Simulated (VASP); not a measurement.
# CuSi16 (a cell with a defect) in VASP: further runs, part 2 of 2

VASP 6.6.1.

### Step 3. Single point, PBE

Contents of INCAR:

```
SYSTEM = CuSi16
PREC     = Accurate       ! precision mode
ENCUT    = 520            ! plane-wave cutoff, eV
EDIFF    = 1E-6           ! SCF threshold, eV
ISMEAR   = 0              ! smearing method
SIGMA    = 0.05           ! smearing width, eV
LREAL    = Auto         
LASPH    = .True.         ! aspherical terms in the spheres
NELM     = 80             ! most SCF steps
ALGO     = Normal         ! electronic algorithm
ISIF     = 2              ! what is computed and relaxed
LWAVE    = .False.        ! write WAVECAR
LCHARG   = .False.        ! write CHGCAR
GGA      = PE             ! functional
NELECT   = 74.0         
NBANDS   = 52             ! bands
```

Contents of KPOINTS:

```
Automatic mesh
0
Gamma
  2 2 2
  0 0 0
```

Contents of POSCAR:

```
CuSi16
1.0
    0.0000000000      5.4300000000      5.4300000000
    5.4300000000      0.0000000000      5.4300000000
    5.4300000000      5.4300000000      0.0000000000
Si Cu
16 1
Direct
   -0.0154270071      0.0056125760      0.0049786477
    0.1101459735      0.1282358477      0.1286526409
    0.0079606268     -0.0095642518      0.5008970361
    0.1101007182      0.1283601520      0.6331288855
    0.0077223622      0.5004742294     -0.0081781000
    0.1102255397      0.6338164125      0.1282051530
    0.0076875989      0.5006237532      0.5004289692
    0.1649392959      0.6111543962      0.6121962990
    0.4846725196      0.0062039824      0.0069642761
    0.6109019825      0.1300657202      0.1297716315
    0.4846817929      0.0063230539      0.5026280706
    0.6193271812      0.1182546247      0.6314578175
    0.4847418179      0.5029874915      0.0065575386
    0.6186692429      0.6306961896      0.1205842953
    0.5366916548      0.4866647993      0.4887821251
    0.6186145407      0.6308842680      0.6308670557
    0.7940304093      0.7331722652      0.7370338882
```

Potentials or basis: VASP PAW PBE potentials, release 64 (Si, Cu).

Started as:

```console
> cat potpaw_PBE.64/Si/POTCAR potpaw_PBE.64/Cu/POTCAR > POTCAR
> mpirun -np 1 vasp_std > vasp.out
```

It took 8.5 min on 1 thread of Intel Xeon Platinum 8488C (Sapphire Rapids), shared host; peak memory 0.48 GiB.

It converged, with:

```yaml
Free_energy: -94.2196 eV
Largest_force: 0.038 eV/Å
```

Forces on the atoms (eV/Å):
```
Si   0.014 -0.012 -0.012
Si  -0.010  0.010  0.011
Si   0.029 -0.024  0.007
Si  -0.012  0.009  0.013
Si   0.022  0.013 -0.025
Si  -0.010  0.009  0.006
Si  -0.008 -0.023 -0.028
Si  -0.022  0.019  0.024
Si   0.004 -0.003 -0.006
Si  -0.012  0.009  0.013
Si   0.005 -0.007 -0.010
Si  -0.004  0.005  0.027
Si   0.003 -0.006 -0.007
Si  -0.004  0.026  0.005
Si   0.013 -0.010 -0.015
Si  -0.029  0.008  0.008
Cu   0.020 -0.024 -0.014
```

Levels at points of the mesh, in eV from the Fermi level:
| k point | band 33 | band 34 | band 35 | band 36 | band 37 | band 38 | band 39 | band 40 | band 41 | band 42 |
| --- | --- | --- | --- | --- | --- | --- | --- | --- | --- | --- |
| (0.00, 0.00, 0.00) | -0.90 | -0.90 | -0.65 | -0.20 | -0.20 | 0.20 | 0.60 | 0.60 | 0.63 | 0.65 |
| (0.50, 0.00, 0.00) | -2.01 | -0.93 | -0.92 | -0.73 | -0.73 | 0.41 | 1.26 | 1.32 | 1.32 | 1.44 |
| (0.00, 0.50, 0.00) | -2.01 | -0.90 | -0.84 | -0.77 | -0.67 | 0.59 | 1.07 | 1.27 | 1.32 | 1.50 |
| (0.00, 0.00, 0.50) | -2.01 | -0.90 | -0.84 | -0.77 | -0.69 | 0.59 | 1.08 | 1.27 | 1.32 | 1.50 |
| (0.50, 0.50, 0.50) | -2.01 | -0.90 | -0.84 | -0.77 | -0.68 | 0.59 | 1.08 | 1.27 | 1.32 | 1.50 |
| (0.50, 0.50, 0.00) | -1.83 | -1.52 | -1.44 | -1.41 | -0.97 | 0.67 | 1.05 | 2.01 | 2.06 | 2.13 |
| (0.00, 0.50, 0.50) | -1.83 | -1.53 | -1.44 | -1.41 | -0.97 | 0.67 | 1.05 | 2.01 | 2.06 | 2.13 |
| (0.50, 0.00, 0.50) | -1.83 | -1.53 | -1.44 | -1.41 | -0.96 | 0.67 | 1.05 | 2.01 | 2.06 | 2.13 |

Caveat: the k points lie up to 0.50 Å⁻¹ apart; the cell carries a net charge on a neutralising background, which shifts energy and pressure; the cell is charged against a uniform background, so pressure and absolute levels hang on convention.

### Step 4. Single point, PBE

Contents of INCAR:

```
PREC     = Accurate       # precision mode
ENCUT    = 520            # plane-wave cutoff, eV
EDIFF    = 1E-7           # SCF threshold, eV
ISMEAR   = 0              # smearing method
SIGMA    = 0.05           # smearing width, eV
LREAL    = Auto         
LASPH    = True           # aspherical terms in the spheres
NELM     = 100            # most SCF steps
ALGO     = Normal         # electronic algorithm
ISIF     = 2              # what is computed and relaxed
LWAVE    = False          # write WAVECAR
LCHARG   = False          # write CHGCAR
GGA      = PE             # functional
NELECT   = 74.0         
NBANDS   = 52             # bands
```

Contents of KPOINTS:

```
Automatic mesh
0
Gamma
  2 2 2
```

Contents of POSCAR:

```
CuSi16
1.0
    0.0000000000      5.4300000000      5.4300000000
    5.4300000000      0.0000000000      5.4300000000
    5.4300000000      5.4300000000      0.0000000000
Si Cu
16 1
Direct
    0.0107694291      0.0107473297      0.0018248619
    0.1184837937      0.1184152855      0.1575848987
   -0.0108020258     -0.0109311234      0.5292425414
    0.1286172192      0.1284126151      0.6274943831
    0.0061315838      0.4863522099     -0.0029534991
    0.1362608656      0.6268612339      0.1158205341
    0.0053392265      0.5009278085      0.4878968692
    0.1300659300      0.6151780847      0.6230955801
    0.4864258748      0.0060161142     -0.0027956722
    0.6269971455      0.1361617864      0.1158737569
    0.5010976980      0.0051041436      0.4879501842
    0.6152823204      0.1298298343      0.6232023941
    0.5075918969      0.5075322284     -0.0287036832
    0.6233685083      0.6231677716      0.1138716390
    0.5026747698      0.5024607735      0.4864208103
    0.6327872928      0.6325408840      0.6001697974
    0.8517589319      0.8516182320      0.9533828729
```

Potentials or basis: VASP PAW PBE potentials, release 64 (Si, Cu).

Started as:

```console
> cat potpaw_PBE.64/Si/POTCAR potpaw_PBE.64/Cu/POTCAR > POTCAR
> mpirun -np 1 vasp_std > vasp.out
```

OUTCAR:

```text
PREC = Accurate
   ENCUT = 520
   EDIFF = 1E-7
   ISMEAR = 0
   LREAL = Auto
   LASPH = True
   NELM = 100
   ISIF = 2
   GGA = PE
   NELECT = 74.0

 ion  position               nearest neighbor table
   1  0.011  0.011  0.002-   2 2.34   4 2.35  17 2.35  10 2.41   6 2.41
   2  0.118  0.118  0.158-   9 2.32   5 2.32   3 2.33   1 2.34
   3  0.989  0.989  0.529-   2 2.33   8 2.35  12 2.35   4 2.37  17 2.66
   4  0.129  0.128  0.627-  11 2.34   7 2.34   1 2.35   3 2.37
   5  0.006  0.486  0.997-   2 2.32   8 2.34  17 2.35  14 2.40   6 2.44
   6  0.136  0.627  0.116-  13 2.33   7 2.33   1 2.41   5 2.44  17 2.47
[... 639 lines left out ...]
  Total       -1.3554324     -1.3471159     -1.9332580     -0.7209433     -0.0733329     -0.0897224
  in kB       -6.7820181     -6.7404063     -9.6732168     -3.6072995     -0.3669273     -0.4489333
  external PRESSURE =      -7.7318804 kB  Pullay stress =       0.0000000 kB

 VOLUME and BASIS-vectors are now :
 -----------------------------------------------------------------------------
  energy-cutoff  :      520.00
  volume of cell :      320.21
      direct lattice vectors                 reciprocal lattice vectors
     0.000000000  5.430000000  5.430000000    -0.092081031  0.092081031  0.092081031
     5.430000000  0.000000000  5.430000000     0.092081031 -0.092081031  0.092081031
     5.430000000  5.430000000  0.000000000     0.092081031  0.092081031 -0.092081031

 POSITION                                       TOTAL-FORCE (eV/Angst)
 -----------------------------------------------------------------------------------
      0.06827      0.06839      0.11684         0.002849      0.006787      0.000199
      1.49868      1.49905      1.28636        -0.004262     -0.003183      0.004243
      8.24443      8.24513     10.74199        -0.002756     -0.003375      0.000611
      4.10458      4.10569      1.39567         0.000384     -0.002240     -0.000842
      8.05485      5.44726      2.67419        -0.005629      0.005377     -0.004482
      4.03276      1.36880      4.14375         0.000147      0.006753      0.001740
[... 9 lines left out ...]
      6.69362      6.69496      6.87073         0.002082      0.001140      0.000339
      9.80116      9.80192      9.24934        -0.006074     -0.007922      0.006528
 -----------------------------------------------------------------------------------
    total drift:                                0.005398      0.005380      0.003303

  FREE ENERGIE OF THE ION-ELECTRON SYSTEM (eV)
  ---------------------------------------------------
  free  energy   TOTEN  =       -94.2229692665 eV

  energy  without entropy=      -94.2218487298  energy(sigma->0) =      -94.22240900
```

OSZICAR:

```text
N       E                     dE             d eps       ncg     rms          rms(c)
DAV:   1     0.331672383578E+03    0.33167E+03   -0.27592E+04   832   0.123E+03
DAV:   2    -0.544834640303E+02   -0.38616E+03   -0.36148E+03   848   0.242E+02
DAV:   3    -0.960486531617E+02   -0.41565E+02   -0.39179E+02  1136   0.809E+01
DAV:   4    -0.980148344730E+02   -0.19662E+01   -0.19353E+01  1168   0.171E+01
[... 11 lines left out ...]
DAV:  16    -0.942230197015E+02    0.16303E-04   -0.50578E-04  1312   0.123E-01    0.529E-02
DAV:  17    -0.942229766382E+02    0.43063E-04   -0.68832E-05  1388   0.226E-01    0.257E-02
DAV:  18    -0.942229690075E+02    0.76306E-05   -0.43580E-05  1336   0.125E-01    0.936E-03
DAV:  19    -0.942229691696E+02   -0.16213E-06   -0.12347E-05  1308   0.391E-02    0.321E-03
DAV:  20    -0.942229692665E+02   -0.96817E-07   -0.95490E-07  1224   0.262E-02
   1 F= -.94222969E+02 E0= -.94222409E+02  d E =-.112054E-02
```

Run time: 6.1 min. Hardware: 1 thread of Intel Xeon Platinum 8488C (Sapphire Rapids), shared host; peak memory 0.48 GiB.

What came out:

```
Free energy   : -94.2230 eV
Largest force : 0.012 eV/Å
```

Forces in eV/Å, atoms in the order of the input:
```
Si   0.003  0.007  0.000
Si  -0.004 -0.003  0.004
Si  -0.003 -0.003  0.001
Si   0.000 -0.002 -0.001
Si  -0.006  0.005 -0.004
Si   0.000  0.007  0.002
Si   0.000  0.001 -0.001
Si   0.002  0.000  0.002
Si   0.001 -0.006 -0.004
Si   0.008 -0.003  0.001
Si   0.000  0.000  0.000
Si   0.002  0.004  0.001
Si   0.000  0.002 -0.004
Si   0.003 -0.001 -0.002
Si   0.000  0.001 -0.002
Si   0.002  0.001  0.000
Cu  -0.006 -0.008  0.007
```

Caveat: the k points lie up to 0.50 Å⁻¹ apart; the cell carries a net charge on a neutralising background, which shifts energy and pressure; the cell is charged against a uniform background, so pressure and absolute levels hang on convention.
